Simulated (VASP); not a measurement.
# Ga7PdN8 (P3m1) in VASP: notebook

Ga7PdN8 is run at these levels: PBEsol; tasks: single point.

Everything below comes from runs of VASP 6.6.1. Logs are shortened: lines on timing, memory, paths and dates and some standing lists are left out, and cuts for length are marked.

## Step 1: The cell of the first run

Symmetry: P3m1, No. 156, trigonal system. The conventional cell has a = 6.380 Å, b = 6.380 Å, c = 5.189 Å, α = 90.00°, β = 90.00°, γ = 120.00°. Within 2.8 Å of Pd (site symmetry 3m) lie 4 N at 2.08 to 2.11 Å. Within 2.5 Å of Ga (site symmetry m) lie 4 N at 1.92 to 1.94 Å. Within 2.6 Å of Ga (site symmetry m) lie 4 N at 1.93 to 1.94 Å. Ga (site symmetry 3m) has 4 N at 1.94 to 1.95 Å within 2.6 Å. N (site symmetry 3m) has 3 Ga at 1.93 Å and 1 Pd at 2.11 Å within 2.6 Å. N (site symmetry m) has 4 Ga at 1.93 to 1.94 Å within 2.6 Å. N (site symmetry m) has 3 Ga at 1.92 to 1.93 Å and 1 Pd at 2.08 Å within 2.5 Å. N (site symmetry 3m) has 4 Ga at 1.94 to 1.95 Å within 2.6 Å.

## Step 2: Single point, PBEsol, collinear spin, zero start

Input file INCAR:

```
  ALGO = Normal
  EDIFF = 1E-7
  ENCUT = 520
  GGA = PS
  ISIF = 2
  ISMEAR = 0
  ISPIN = 2
  LASPH = T
  LCHARG = T
  LELF = T
  LMAXMIX = 4
  LORBIT = 11
  LREAL = Auto
  LVHAR = T
  LWAVE = F
  MAGMOM = 0 0 0 0 0 0 0 0 0 0 0 0 0 0 0 0
  NBANDS = 88
  NELM = 150
  PREC = Accurate
  SIGMA = 0.05
```

Input file KPOINTS:

```
k-points
0
Gamma
  3 3 3
```

Input file POSCAR:

```
Ga7PdN8
1.0
    6.3800000000      0.0000000000      0.0000000000
   -3.1900000000      5.5252421000      0.0000000000
    0.0000000000      0.0000000000      5.1890000000
Pd Ga N
1 7 8
Direct
    0.3333333333      0.1666666667      0.9970661367
    0.3367868153      0.6683934076      0.0013916944
    0.8316065924      0.1632131847      0.0013916944
    0.8316065924      0.6683934076      0.0013916944
    0.1645381660      0.3354618340      0.4974567470
    0.1645381660      0.8290763319      0.4974567470
    0.6709236681      0.3354618340      0.4974567470
    0.6666666667      0.8333333333      0.4986304684
    0.3333333333      0.1666666667      0.4037776122
    0.3349280613      0.6674640307      0.3738691721
    0.8325359693      0.1650719387      0.3738691721
    0.8325359693      0.6674640307      0.3738691721
    0.1551430545      0.3448569455      0.8695298536
    0.1551430545      0.8102861089      0.8695298536
    0.6897138911      0.3448569455      0.8695298536
    0.6666666667      0.8333333333      0.8737833818
```

Potentials or basis: VASP PAW PBE potentials, release 64 (Pd, Ga_d, N).

Started as:

```
$ cat potpaw_PBE.64/Pd/POTCAR potpaw_PBE.64/Ga_d/POTCAR potpaw_PBE.64/N/POTCAR > POTCAR
$ mpirun -np 1 vasp_std > vasp.out
```

OUTCAR:

```text
EDIFF = 1E-7
   ENCUT = 520
   GGA = PS
   ISIF = 2
   ISMEAR = 0
   ISPIN = 2
   LASPH = T
   LORBIT = 11
   LREAL = Auto
   NELM = 150
   PREC = Accurate

 ion  position               nearest neighbor table
   1  0.333  0.167  0.997-  13 2.08  15 2.08  14 2.08   9 2.11
   2  0.337  0.668  0.001-  14 1.92  13 1.92  10 1.93  16 1.94
   3  0.832  0.163  0.001-  15 1.92  13 1.92  11 1.93  16 1.94
   4  0.832  0.668  0.001-  14 1.92  15 1.92  12 1.93  16 1.94
   5  0.165  0.335  0.497-   9 1.93  13 1.93  11 1.94  10 1.94
   6  0.165  0.829  0.497-   9 1.93  14 1.93  10 1.94  12 1.94
[... 8 lines left out ...]
  15  0.690  0.345  0.870-   3 1.92   4 1.92   7 1.93   1 2.08
  16  0.667  0.833  0.874-   4 1.94   2 1.94   3 1.94   8 1.95

  LATTYP: Found a hexagonal cell.
 ALAT       =     6.3800000000
 C/A-ratio  =     0.8133228840

  Lattice vectors:

 A1 = (   6.3800000000,   0.0000000000,   0.0000000000)
 A2 = (  -3.1900000000,   5.5252421000,   0.0000000000)
 A3 = (   0.0000000000,   0.0000000000,   5.1890000000)

Analysis of symmetry for initial positions (statically):
=====================================================================
 Subroutine PRICEL returns:
 Original cell was already a primitive cell.

 Routine SETGRP: Setting up the symmetry group for a
 hexagonal supercell.

 Subroutine GETGRP returns: Found  6 space group operations
 (whereof  2 operations were pure point group operations)
 out of a pool of 24 trial point group operations.

The static configuration has the point symmetry C_1h.
 The point group associated with its full space group is C_3v.

Analysis of symmetry for dynamics (positions and initial velocities):
=====================================================================
 Subroutine PRICEL returns:
 Original cell was already a primitive cell.

 Routine SETGRP: Setting up the symmetry group for a
 hexagonal supercell.

 Subroutine GETGRP returns: Found  6 space group operations
 (whereof  2 operations were pure point group operations)
 out of a pool of 24 trial point group operations.

The dynamic configuration has the point symmetry C_1h.
 The point group associated with its full space group is C_3v.

Analysis of structural, dynamic, and magnetic symmetry:
=====================================================================
 Subroutine PRICEL returns:
 Original cell was already a primitive cell.

 Routine SETGRP: Setting up the symmetry group for a
 hexagonal supercell.

 Subroutine GETGRP returns: Found  6 space group operations
 (whereof  2 operations were pure point group operations)
 out of a pool of 24 trial point group operations.

The overall configuration has the point symmetry C_1h.
 The point group associated with its full space group is C_3v.

 Subroutine INISYM returns: Found  6 space group operations
 (whereof  2 operations are pure point group operations),
 and found     1 'primitive' translations

----------------------------------------------------------------------------------------

                                     Primitive cell

  volume of cell :     182.9177

  direct lattice vectors                    reciprocal lattice vectors
     6.380000000  0.000000000  0.000000000     0.156739812  0.090493772  0.000000000
    -3.190000000  5.525242100  0.000000000     0.000000000  0.180987544  0.000000000
     0.000000000  0.000000000  5.189000000     0.000000000  0.000000000  0.192715359

  length of vectors
     6.380000000  6.380000021  5.189000000     0.180987545  0.180987544  0.192715359

  position of ions in fractional coordinates (direct lattice)
     0.333333333  0.166666667  0.997066137
     0.336786815  0.668393408  0.001391694
     0.831606592  0.163213185  0.001391694
     0.831606592  0.668393408  0.001391694
     0.164538166  0.335461834  0.497456747
     0.164538166  0.829076332  0.497456747
[... 8 lines left out ...]
     0.689713891  0.344856945  0.869529854
     0.666666667  0.833333333  0.873783382

  ion indices of the primitive-cell ions
   primitive index   ion index
                 1           1
                 2           2
                 3           3
                 4           4
                 5           5
                 6           6
[... 8 lines left out ...]
                15          15
                16          16

----------------------------------------------------------------------------------------

 KPOINTS: k-points

Automatic generation of k-mesh.
 Grid dimensions read from file:
 generate k-points for:    3    3    3

 Generating k-lattice:

  Cartesian coordinates                     Fractional coordinates (reciprocal lattice)
     0.052246604  0.030164591  0.000000000     0.333333333 -0.000000000  0.000000000
     0.000000000  0.060329181  0.000000000     0.000000000  0.333333333  0.000000000
     0.000000000  0.000000000  0.064238453     0.000000000  0.000000000  0.333333333

  Length of vectors
     0.060329182  0.060329181  0.064238453

  Shift w.r.t. Gamma in fractional coordinates (k-lattice)
     0.000000000  0.000000000  0.000000000

 Subroutine IBZKPT returns following result:
 ===========================================

 Found      7 irreducible k-points:

 Following reciprocal coordinates:
            Coordinates               Weight
  0.000000  0.000000  0.000000      1.000000
  0.333333 -0.000000  0.000000      6.000000
  0.333333  0.333333  0.000000      2.000000
  0.000000  0.000000  0.333333      2.000000
  0.333333 -0.000000  0.333333      6.000000
  0.000000  0.333333  0.333333      6.000000
  0.333333  0.333333  0.333333      4.000000
   k-points           NKPTS =      7   k-points in BZ     NKDIM =      7   number of bands    NBANDS=     88
   number of dos      NEDOS =    301   number of ions     NIONS =     16
   total plane-waves  NPLWV =  92160
   dimension x,y,z NGX =    48 NGY =   48 NGZ =   40
   dimension x,y,z NGXF=    96 NGYF=   96 NGZF=   80
   ions per type =               1   7   8
   NGX,Y,Z   is equivalent  to a cutoff of  12.51, 12.51, 12.82 a.u.
   NGXF,Y,Z  is equivalent  to a cutoff of  25.02, 25.02, 25.63 a.u.
 SYSTEM =  unknown system
   PREC   = accura    normal or accurate (medium, high low for compatibility)
   ISTART =      0    job   : 0-new  1-cont  2-samecut
   ICHARG =      2    charge: 1-file 2-atom 10-const
   ISPIN  =      2    spin polarized calculation?
   LNONCOLLINEAR =      F non collinear calculations
   LSORBIT =      F    spin-orbit coupling
   LASPH  =      T    aspherical Exc in radial PAW
   ENCUT  =  520.0 eV  38.22 Ry    6.18 a.u.  11.86 11.86  9.65*2*pi/ulx,y,z
   NELM   =    150;   NELMIN=  2; NELMDL= -5     # of ELM steps
   EDIFF  = 0.1E-06   stopping-criterion for ELM
   LREAL  =      T    real-space projection
   EDIFFG = 0.1E-05   stopping-criterion for IOM
   NSW    =      0    number of steps for IOM
   IBRION =     -1    ionic relax: 0-MD 1-quasi-New 2-CG
   NFREE  =      0    steps in history (QN), initial steepest desc. (CG)
   ISIF   =      2    stress and relaxation
   ISYM   =      2    0-nonsym 1-usesym 2-fastsym
   POTIM  = 0.5000    time-step for ionic-motion
   TEBEG  =    0.0;   TEEND  =   0.0 temperature during run
   PSTRESS=    0.0 pullay stress
   NELECT =     141.0000    total number of electrons
   NUPDOWN=      -1.0000    fix difference up-down
   EMIN   =  10.00;   EMAX   =-10.00  energy-range for DOS
   EFERMI =   0.00;   METHOD = LEGACY
   ISMEAR =     0;   SIGMA  =   0.05  broadening in eV -4-tet -1-fermi 0-gaus
   EFERMI_NEDOS =   21; number of points for ismear=-14 and -15
   IALGO  =     38    algorithm
   IMIX   =      4    mixing-type and parameters
     AMIX     =   0.40;   BMIX     =  1.00
     AMIX_MAG =   1.60;   BMIX_MAG =  1.00
  volume/ion in A,a.u.               =      11.43        77.15
  Fermi-wavevector in a.u.,A,eV,Ry     =   1.501053  2.836579 30.656098  2.253160
  Thomas-Fermi vector in A             =   2.612473
   LORBIT       =     11    0 simple, 1 ext, 2 COOP (PROOUT), +10 PAW based schemes
   GGA     = PS    functional components
   LHFCALC =     F    Hartree Fock is set to
   AEXX    =    0.0000 exact exchange contribution
   IVDW    =     0    specifies the selected vdW correction
   LEPSILON=     F    determine dielectric tensor
   LRPA    =     F    only Hartree local field effects (RPA)
 spin polarized calculation
 Gauss-broadening in eV      SIGMA  =   0.05
  energy-cutoff  :      520.00
  volume of cell :      182.92
 maximum number of plane-waves:      4969
 NGX is ok and might be reduce to    48
   NGX = 23   NGY = 23   NGZ = 19

 number of electron     140.9999992 magnetization       0.0000065

 number of electron     140.9999992 magnetization      -0.0000006

 Free energy of the ion-electron system (eV)
  ---------------------------------------------------
  ext. energy  EPLUGINS =         0.00000000
  ---------------------------------------------------
  free energy    TOTEN  =      -102.73326173 eV

  energy without entropy =     -102.73018450  energy(sigma->0) =     -102.73172311

 E-fermi :   6.4523     XC(G=0): -11.9987

 val. band max:        6.4374979110   @ k =   0.3333   0.3333   0.0000
 cond. band min:       6.5265174732   @ k =   0.3333  -0.0000   0.3333
 fundamental gap:      0.0890195622
 Fermi energy:         6.4523101432

 spin component 1

 k-point     1 :       0.0000    0.0000    0.0000
  band No.  band energies     occupation
      1     -10.5577      1.00000
      2      -9.6334      1.00000
      3      -9.6271      1.00000
      4      -9.6271      1.00000
      5      -9.5611      1.00000
      6      -9.4114      1.00000
[... 584 lines left out ...]
     81      12.6126      0.00000
     82      12.7885      0.00000
 Fermi energy:         6.4523101432

 spin component 2

 k-point     1 :       0.0000    0.0000    0.0000
  band No.  band energies     occupation
      1     -10.5577      1.00000
      2      -9.6334      1.00000
      3      -9.6271      1.00000
      4      -9.6271      1.00000
      5      -9.5611      1.00000
      6      -9.4114      1.00000
[... 584 lines left out ...]
     81      12.6126      0.00000
     82      12.7885      0.00000
 [bands above 82 left out]

------------------------ aborting loop because EDIFF is reached ----------------------------------------

  FORCE on cell =-STRESS in cart. coord.  units (eV):
  Direction    XX          YY          ZZ          XY          YZ          ZX
  --------------------------------------------------------------------------------------
  -------------------------------------------------------------------------------------
  Total        4.0422807      4.0422808      2.6287845      0.0000000     -0.0000000      0.0000000
  in kB       35.4063691     35.4063694     23.0255443      0.0000000     -0.0000000      0.0000000
  external PRESSURE =      31.2794276 kB  Pullay stress =       0.0000000 kB

 VOLUME and BASIS-vectors are now :
 -----------------------------------------------------------------------------
  energy-cutoff  :      520.00
  volume of cell :      182.92
      direct lattice vectors                 reciprocal lattice vectors
     6.380000000  0.000000000  0.000000000     0.156739812  0.090493772  0.000000000
    -3.190000000  5.525242100  0.000000000     0.000000000  0.180987544  0.000000000
     0.000000000  0.000000000  5.189000000     0.000000000  0.000000000  0.192715359

 POSITION                                       TOTAL-FORCE (eV/Angst)
 -----------------------------------------------------------------------------------
      1.59500      0.92087      5.17378         0.000000      0.000000     -0.928657
      0.01652      3.69304      0.00722        -0.041091     -0.023724      0.023518
      4.78500      0.90179      0.00722         0.000000      0.047448      0.023518
      3.17348      3.69304      0.00722         0.041091     -0.023724      0.023518
     -0.02037      1.85351      2.58130        -0.136893      0.079035      0.049533
     -1.59500      4.58085      2.58130        -0.000000     -0.158070      0.049533
[... 8 lines left out ...]
      3.30028      1.90542      4.51199         0.068623      0.039619      0.227399
      1.59500      4.60437      4.53406         0.000000     -0.000000     -0.014387
 -----------------------------------------------------------------------------------
    total drift:                               -0.000009      0.000003     -0.004704

  FREE ENERGIE OF THE ION-ELECTRON SYSTEM (eV)
  ---------------------------------------------------
  free  energy   TOTEN  =      -102.7332617307 eV

  energy  without entropy=     -102.7301844959  energy(sigma->0) =     -102.73172311

 total charge

# of ion       s       p       d       tot
------------------------------------------
    1        0.492   0.589   8.440   9.520
    2        0.795   0.939  10.200  11.934
    3        0.795   0.939  10.200  11.934
    4        0.795   0.939  10.200  11.934
    5        0.792   0.918  10.193  11.903
    6        0.792   0.918  10.193  11.903
[... 8 lines left out ...]
   15        1.240   2.451   0.000   3.691
   16        1.217   2.515   0.000   3.731
--------------------------------------------------
tot         15.861  26.934  79.805 122.600

 magnetization (x)

# of ion       s       p       d       tot
------------------------------------------
    1        0.000   0.000   0.000   0.000
    2       -0.000  -0.000  -0.000  -0.000
    3       -0.000  -0.000  -0.000  -0.000
    4       -0.000  -0.000  -0.000  -0.000
    5       -0.000  -0.000   0.000  -0.000
    6       -0.000  -0.000   0.000  -0.000
[... 8 lines left out ...]
   15        0.000  -0.000   0.000   0.000
   16       -0.000  -0.000   0.000  -0.000
--------------------------------------------------
tot          0.000  -0.000   0.000  -0.000
```

Run time: 9.5 min. Hardware: 1 thread of Intel Xeon Platinum 8259CL at 2.50GHz (Skylake/Cascade Lake), shared host; peak memory 0.44 GiB.

What came out:

```
Free energy                                           : -102.7333 eV
Pressure                                              : 3.1 GPa
Largest force                                         : 0.929 eV/Å
Net moment                                            : 0.00 μB per cell
Valence electrons inside the program's atomic spheres : Pd 9.52; Ga 11.93, 11.90, 11.89 (each value once); N 3.68, 3.73, 3.69 (each value once)
```

Forces in eV/Å, atoms in the order of the input:
```
Pd   0.000  0.000 -0.929
Ga  -0.041 -0.024  0.024
Ga   0.000  0.047  0.024
Ga   0.041 -0.024  0.024
Ga  -0.137  0.079  0.050
Ga   0.000 -0.158  0.050
Ga   0.137  0.079  0.050
Ga   0.000  0.000  0.001
N    0.000  0.000  0.039
N    0.043  0.025  0.001
N    0.000 -0.050  0.001
N   -0.043  0.025  0.001
N   -0.069  0.040  0.227
N    0.000 -0.079  0.227
N    0.069  0.040  0.227
N    0.000  0.000 -0.014
```

Stress tensor (GPa, compression positive):
```
3.54 0.00 0.00
0.00 3.54 0.00
0.00 0.00 2.30
```

Caveat: the k points lie up to 0.40 Å⁻¹ apart; no moment was typed at the start, so none could form; the PAW data sets were made with another functional, which shifts forces and pressure a little.

## Step 3: Single point, PBEsol, collinear spin

Input file INCAR:

```
SYSTEM = Ga7PdN8
  PREC = Accurate
  ENCUT = 520
  EDIFF = 1E-7
  ISMEAR = 0
  SIGMA = 0.05
  LREAL = Auto
  LASPH = .TRUE.
  NELM = 150
  ALGO = Normal
  ISIF = 2
  LWAVE = .FALSE.
  LCHARG = .TRUE.
  ISPIN = 2
  MAGMOM = 3 0 0 0 0 0 0 0 0 0 0 0 0 0 0 0
  LORBIT = 11
  LMAXMIX = 4
  GGA = PS
  LELF = .TRUE.
  LVHAR = .TRUE.
  NBANDS = 88
```

Input file KPOINTS:

```
regular mesh
0
G
  3 3 3
  0 0 0
```

POSCAR is that of step 2.

Potentials or basis: VASP PAW PBE potentials, release 64 (Pd, Ga_d, N).

Started as:

```
$ cat potpaw_PBE.64/Pd/POTCAR potpaw_PBE.64/Ga_d/POTCAR potpaw_PBE.64/N/POTCAR > POTCAR
$ mpirun -np 1 vasp_std > vasp.out
```

Wall time 9.1 min (1 thread of Intel Xeon Platinum 8259CL at 2.50GHz (Skylake/Cascade Lake), shared host); peak memory 0.44 GiB.

It converged, with:

* Free energy: -102.7333 eV
* Pressure: 3.1 GPa
* Largest force: 0.929 eV/Å
* Net moment: 0.00 μB per cell
* Valence electrons inside the program's atomic spheres: Pd 9.52; Ga 11.93, 11.90, 11.89 (each value once); N 3.68, 3.73, 3.69 (each value once)

Forces in eV/Å, atoms in the order of the input:
```
Pd   0.000  0.000 -0.929
Ga  -0.041 -0.024  0.024
Ga   0.000  0.047  0.024
Ga   0.041 -0.024  0.024
Ga  -0.137  0.079  0.049
Ga   0.000 -0.158  0.049
Ga   0.137  0.079  0.049
Ga   0.000  0.000  0.001
N    0.000  0.000  0.039
N    0.043  0.025  0.001
N    0.000 -0.050  0.001
N   -0.043  0.025  0.001
N   -0.069  0.040  0.228
N    0.000 -0.079  0.228
N    0.069  0.040  0.228
N    0.000  0.000 -0.014
```

Stress tensor (GPa, compression positive):
```
3.54 0.00 0.00
0.00 3.54 0.00
0.00 0.00 2.31
```

Levels at points of the mesh, in eV from the Fermi level:
Spin up:
```csv
k point,band 66,band 67,band 68,band 69,band 70,band 71,band 72,band 73,band 74,band 75
"(0.00, 0.00, 0.00)",-1.57,-1.57,-1.44,-1.44,-0.37,0.48,0.48,0.99,3.31,4.19
```
Spin down:
| k point | band 67 | band 68 | band 69 | band 70 | band 71 | band 72 | band 73 | band 74 |
| --- | --- | --- | --- | --- | --- | --- | --- | --- |
| (0.00, 0.00, 0.00) | -1.57 | -1.44 | -1.44 | -0.37 | 0.48 | 0.48 | 0.99 | 3.31 |

Caveat: the k points lie up to 0.40 Å⁻¹ apart; the PAW data sets were made with another functional, which shifts forces and pressure a little.
